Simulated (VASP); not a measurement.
# Pb (Fm-3m) in VASP: single point with HSE06

Aim: the single point of Pb with HSE06.

All numbers are computed with VASP 6.6.1; they aren't measurements. Logs are shortened: lines on timing, memory, paths and dates and some standing lists are left out, and cuts for length are marked.

### 1 The cell of the first run

Symmetry: Fm-3m, No. 225, cubic system. The conventional cell has a = 5.029 Å, b = 5.029 Å, c = 5.029 Å, α = 90.00°, β = 90.00°, γ = 90.00°. Pb (site symmetry m-3m) has 12 Pb at 3.56 Å within 4.7 Å.

### 2 Single point, HSE06 (31.79 Å³/atom)

POSCAR

```
Pb
1.0
    0.0000000000      2.5142889699      2.5142889699
    2.5142889699      0.0000000000      2.5142889699
    2.5142889699      2.5142889699      0.0000000000
Pb
1
Direct
    0.0000000000      0.0000000000      0.0000000000
```

INCAR.step1

```
SYSTEM = Pb
PREC = Accurate
ENCUT = 400
EDIFF = 1E-5
ISMEAR = 0
SIGMA = 0.05
LREAL = .False.
LASPH = .True.
NELM = 120
ALGO = Normal
ISIF = 2
LWAVE = .True.
LCHARG = .False.
GGA = PE
NBANDS = 13
GGA_COMPAT = .False.
```

INCAR.step2

```
SYSTEM = Pb
PREC = Accurate
ENCUT = 400
EDIFF = 1E-6
ISMEAR = 0
SIGMA = 0.05
LREAL = .False.
LASPH = .True.
NELM = 120
ALGO = Normal
ISIF = 2
LWAVE = .False.
LCHARG = .False.
GGA = PE
LHFCALC = .True.
HFSCREEN = 0.2079
PRECFOCK = Normal
ISTART = 1
NBANDS = 13
GGA_COMPAT = .False.
```

KPOINTS

```
regular mesh
0
Gamma
  8 8 8
  0 0 0
```

Potentials or basis: VASP PAW PBE potentials, release 64 (Pb_d).

Command:

```bash
cat potpaw_PBE.64/Pb_d/POTCAR > POTCAR
cp INCAR.step1 INCAR
mpirun -np 1 vasp_std > vasp.out
cp INCAR.step2 INCAR
mpirun -np 1 vasp_std > vasp.out
```

OUTCAR:

```text
SYSTEM = Pb
   PREC = Accurate
   ENCUT = 400
   EDIFF = 1E-6
   ISMEAR = 0
   LREAL = .False.
   LASPH = .True.
   NELM = 120
   ISIF = 2
   GGA = PE
   LHFCALC = .True.
   HFSCREEN = 0.2079
   PRECFOCK = Normal
   ISTART = 1

 ion  position               nearest neighbor table
   1  0.000  0.000  0.000-

  LATTYP: Found a face centered cubic cell.
 ALAT       =     5.0285779398

  Lattice vectors:

 A1 = (   0.0000000000,   2.5142889699,   2.5142889699)
 A2 = (   2.5142889699,   0.0000000000,   2.5142889699)
 A3 = (   2.5142889699,   2.5142889699,   0.0000000000)

Analysis of symmetry for initial positions (statically):
=====================================================================
 Subroutine PRICEL returns:
 Original cell was already a primitive cell.

 Routine SETGRP: Setting up the symmetry group for a
 face centered cubic supercell.

 Subroutine GETGRP returns: Found 48 space group operations
 (whereof 48 operations were pure point group operations)
 out of a pool of 48 trial point group operations.

The static configuration has the point symmetry O_h .

Analysis of symmetry for dynamics (positions and initial velocities):
=====================================================================
 Subroutine PRICEL returns:
 Original cell was already a primitive cell.

 Routine SETGRP: Setting up the symmetry group for a
 face centered cubic supercell.

 Subroutine GETGRP returns: Found 48 space group operations
 (whereof 48 operations were pure point group operations)
 out of a pool of 48 trial point group operations.

The dynamic configuration has the point symmetry O_h .

 Subroutine INISYM returns: Found 48 space group operations
 (whereof 48 operations are pure point group operations),
 and found     1 'primitive' translations

----------------------------------------------------------------------------------------

                                     Primitive cell

  volume of cell :      31.7889

  direct lattice vectors                    reciprocal lattice vectors
     0.000000000  2.514288970  2.514288970    -0.198863379  0.198863379  0.198863379
     2.514288970  0.000000000  2.514288970     0.198863379 -0.198863379  0.198863379
     2.514288970  2.514288970  0.000000000     0.198863379  0.198863379 -0.198863379

  length of vectors
     3.555741561  3.555741561  3.555741561     0.344441476  0.344441476  0.344441476

  position of ions in fractional coordinates (direct lattice)
     0.000000000  0.000000000  0.000000000

  ion indices of the primitive-cell ions
   primitive index   ion index
                 1           1

----------------------------------------------------------------------------------------

 KPOINTS: regular mesh

Automatic generation of k-mesh.
 Grid dimensions read from file:
 generate k-points for:    8    8    8

 Generating k-lattice:

  Cartesian coordinates                     Fractional coordinates (reciprocal lattice)
    -0.024857922  0.024857922  0.024857922     0.125000000  0.000000000  0.000000000
     0.024857922 -0.024857922  0.024857922     0.000000000  0.125000000  0.000000000
     0.024857922  0.024857922 -0.024857922     0.000000000  0.000000000  0.125000000

  Length of vectors
     0.043055184  0.043055184  0.043055184

  Shift w.r.t. Gamma in fractional coordinates (k-lattice)
     0.000000000  0.000000000  0.000000000

 Subroutine IBZKPT returns following result:
 ===========================================

 Found     29 irreducible k-points:

 Following reciprocal coordinates:
            Coordinates               Weight
  0.000000  0.000000  0.000000      1.000000
  0.125000  0.000000  0.000000      8.000000
  0.250000  0.000000  0.000000      8.000000
  0.375000  0.000000  0.000000      8.000000
  0.500000  0.000000  0.000000      4.000000
  0.125000  0.125000  0.000000      6.000000
[... 16 lines left out ...]
  0.500000  0.250000  0.125000     48.000000
 -0.375000  0.250000  0.125000     24.000000
 [... further k-points ...]
   k-points           NKPTS =     29   k-points in BZ     NKDIM =    512   number of bands    NBANDS=     13
   number of dos      NEDOS =    301   number of ions     NIONS =      1
   total plane-waves  NPLWV =  13824
   dimension x,y,z NGX =    24 NGY =   24 NGZ =   24
   dimension x,y,z NGXF=    48 NGYF=   48 NGZF=   48
   ions per type =               1
   NGX,Y,Z   is equivalent  to a cutoff of  11.22, 11.22, 11.22 a.u.
   NGXF,Y,Z  is equivalent  to a cutoff of  22.44, 22.44, 22.44 a.u.
 SYSTEM =  Pb
   PREC   = accura    normal or accurate (medium, high low for compatibility)
   ISTART =      1    job   : 0-new  1-cont  2-samecut
   ICHARG =      0    charge: 1-file 2-atom 10-const
   ISPIN  =      1    spin polarized calculation?
   LNONCOLLINEAR =      F non collinear calculations
   LSORBIT =      F    spin-orbit coupling
   LASPH  =      T    aspherical Exc in radial PAW
   ENCUT  =  400.0 eV  29.40 Ry    5.42 a.u.   5.80  5.80  5.80*2*pi/ulx,y,z
   NELM   =    120;   NELMIN=  2; NELMDL=  0     # of ELM steps
   EDIFF  = 0.1E-05   stopping-criterion for ELM
   LREAL  =      F    real-space projection
   EDIFFG = 0.1E-04   stopping-criterion for IOM
   NSW    =      0    number of steps for IOM
   IBRION =     -1    ionic relax: 0-MD 1-quasi-New 2-CG
   NFREE  =      0    steps in history (QN), initial steepest desc. (CG)
   ISIF   =      2    stress and relaxation
   ISYM   =      3    0-nonsym 1-usesym 2-fastsym
   POTIM  = 0.5000    time-step for ionic-motion
   TEBEG  =    0.0;   TEEND  =   0.0 temperature during run
   PSTRESS=    0.0 pullay stress
   NELECT =      14.0000    total number of electrons
   NUPDOWN=      -1.0000    fix difference up-down
   EMIN   =  10.00;   EMAX   =-10.00  energy-range for DOS
   EFERMI =   0.00;   METHOD = LEGACY
   ISMEAR =     0;   SIGMA  =   0.05  broadening in eV -4-tet -1-fermi 0-gaus
   EFERMI_NEDOS =   21; number of points for ismear=-14 and -15
   IALGO  =     38    algorithm
   IMIX   =      1    mixing-type and parameters
     AMIX     =   0.40;   BMIX     =  1.00
     AMIX_MAG =   1.60;   BMIX_MAG =  1.00
  volume/ion in A,a.u.               =      31.79       214.52
  Fermi-wavevector in a.u.,A,eV,Ry     =   1.245544  2.353736 21.107796  1.551379
  Thomas-Fermi vector in A             =   2.379761
   LORBIT       =      0    0 simple, 1 ext, 2 COOP (PROOUT), +10 PAW based schemes
   GGA     = PE    functional components
   LHFCALC =     T    Hartree Fock is set to
   PRECFOCK=normal    Normal, Fast or Accurate (Low or Medium for compatibility)
   ENCUT4O =  -1.0   cutoff for four orbital integrals eV
   NKREDX  =     1    reduce k-point grid by
   NKREDY  =     1    reduce k-point grid by
   NKREDZ  =     1    reduce k-point grid by
   AEXX    =    0.2500 exact exchange contribution
   HFSCREEN=    0.2079 screening length (either q_TF or 0.3 A-1)
   HFSCREENC=   0.2079 screening length for correlation (either q_TF or 0.3 A-1)
   ENCUTFOCK=  -1.0 apply spherical cutoff to Coloumb kernel
   IVDW    =     0    specifies the selected vdW correction
   LEPSILON=     F    determine dielectric tensor
   LRPA    =     F    only Hartree local field effects (RPA)
 non-spin polarized calculation
 Gauss-broadening in eV      SIGMA  =   0.05
  energy-cutoff  :      400.00
  volume of cell :       31.79
 maximum number of plane-waves:       589
  NGX = 18; NGY = 18; NGZ = 18

 number of electron      14.0000006 magnetization

 Free energy of the ion-electron system (eV)
  ---------------------------------------------------
  ext. energy  EPLUGINS =         0.00000000
  ---------------------------------------------------
  free energy    TOTEN  =        -4.09691970 eV

  energy without entropy =       -4.09662412  energy(sigma->0) =       -4.09677191

 E-fermi :   6.5375     XC(G=0):  -8.2693

 val. band max:        6.4763034497   @ k =   0.3750   0.2500   0.0000
 cond. band min:       6.8219233155   @ k =  -0.3750   0.2500   0.0000
 fundamental gap:      0.3456198658
 Fermi energy:         6.5375437457

 k-point     1 :       0.0000    0.0000    0.0000
  band No.  band energies     occupation
      1     -12.2831      2.00000
      2     -12.2831      2.00000
      3     -12.2831      2.00000
      4     -12.1557      2.00000
      5     -12.1557      2.00000
      6      -6.0566      2.00000
      7      14.4811      0.00000
      8      14.4811      0.00000
      9      14.4811      0.00000
     10      17.1207      0.00000
     11      18.1890      0.00000
     12      19.5434      0.00000
     13      19.5434      0.00000

 k-point     2 :       0.1250    0.0000    0.0000
  band No.  band energies     occupation
      1     -12.2840      2.00000
      2     -12.2650      2.00000
      3     -12.2650      2.00000
      4     -12.1552      2.00000
      5     -12.1552      2.00000
      6      -5.7353      2.00000
      7      11.5473      0.00000
      8      14.1162      0.00000
      9      14.1162      0.00000
     10      16.5356      0.00000
     11      19.5016      0.00000
     12      20.1724      0.00000
     13      20.1724      0.00000

 k-point     3 :       0.2500    0.0000    0.0000
  band No.  band energies     occupation
      1     -12.2902      2.00000
      2     -12.2505      2.00000
      3     -12.2505      2.00000
      4     -12.1239      2.00000
      5     -12.1239      2.00000
      6      -4.7782      2.00000
      7       7.4770      0.00000
      8      13.4139      0.00000
      9      13.4139      0.00000
     10      16.0912      0.00000
     11      18.7164      0.00000
     12      19.4845      0.00000
     13      19.4845      0.00000
[... 305 lines left out ...]
 k-point    23 :       0.5000    0.2500    0.1250
  band No.  band energies     occupation
      1     -12.2945      2.00000
      2     -12.2618      2.00000
      3     -12.1852      2.00000
      4     -12.1141      2.00000
      5     -12.0556      2.00000
      6      -2.5380      2.00000
      7       4.6964      2.00000
      8       8.3175      0.00000
      9      10.7938      0.00000
     10      16.0061      0.00000
     11      18.2475      0.00000
     12      19.6648      0.00000
     13      22.4698      0.00000

 k-point    24 :      -0.3750    0.2500    0.1250
  band No.  band energies     occupation
      1     -12.2853      2.00000
      2     -12.2677      2.00000
      3     -12.1720      2.00000
      4     -12.1192      2.00000
      5     -12.0411      2.00000
      6      -1.5625      2.00000
      7       3.1551      2.00000
      8       8.1922      0.00000
      9      10.2300      0.00000
     10      15.9151      0.00000
     11      18.0216      0.00000
     12      22.4675      0.00000
     13      22.7972      0.00000

 [... further k-points ...]

------------------------ aborting loop because EDIFF is reached ----------------------------------------

  FORCE on cell =-STRESS in cart. coord.  units (eV):
  Direction    XX          YY          ZZ          XY          YZ          ZX
  --------------------------------------------------------------------------------------
  -------------------------------------------------------------------------------------
  Total       -0.1945832     -0.1945832     -0.1945832      0.0000000      0.0000000      0.0000000
  in kB       -9.8070931     -9.8070931     -9.8070931      0.0000000      0.0000000      0.0000000
  external PRESSURE =      -9.8070931 kB  Pullay stress =       0.0000000 kB

 VOLUME and BASIS-vectors are now :
 -----------------------------------------------------------------------------
  energy-cutoff  :      400.00
  volume of cell :       31.79
      direct lattice vectors                 reciprocal lattice vectors
     0.000000000  2.514288970  2.514288970    -0.198863379  0.198863379  0.198863379
     2.514288970  0.000000000  2.514288970     0.198863379 -0.198863379  0.198863379
     2.514288970  2.514288970  0.000000000     0.198863379  0.198863379 -0.198863379

 POSITION                                       TOTAL-FORCE (eV/Angst)
 -----------------------------------------------------------------------------------
      0.00000      0.00000      0.00000        -0.000000      0.000000      0.000000
 -----------------------------------------------------------------------------------
    total drift:                               -0.000003     -0.000005     -0.000005

  FREE ENERGIE OF THE ION-ELECTRON SYSTEM (eV)
  ---------------------------------------------------
  free  energy   TOTEN  =        -4.0969197040 eV

  energy  without entropy=       -4.0966241183  energy(sigma->0) =       -4.09677191
```

Wall time 1.7 h (1 thread of Intel Xeon 8259CL, shared host); peak memory 0.26 GiB.

What came out:

* Free energy: -4.0969 eV
* Pressure: -1.0 GPa
* Band gap on the k mesh: zero (bands 7 and 8 overlap by 9.25 eV)

Caveat: the PAW data sets were made with another functional, which shifts forces and pressure a little; spin-orbit coupling is left out, which moves the levels of the heavy elements.

The gap in the log of VASP goes by the Fermi energy; the results here count the filled bands.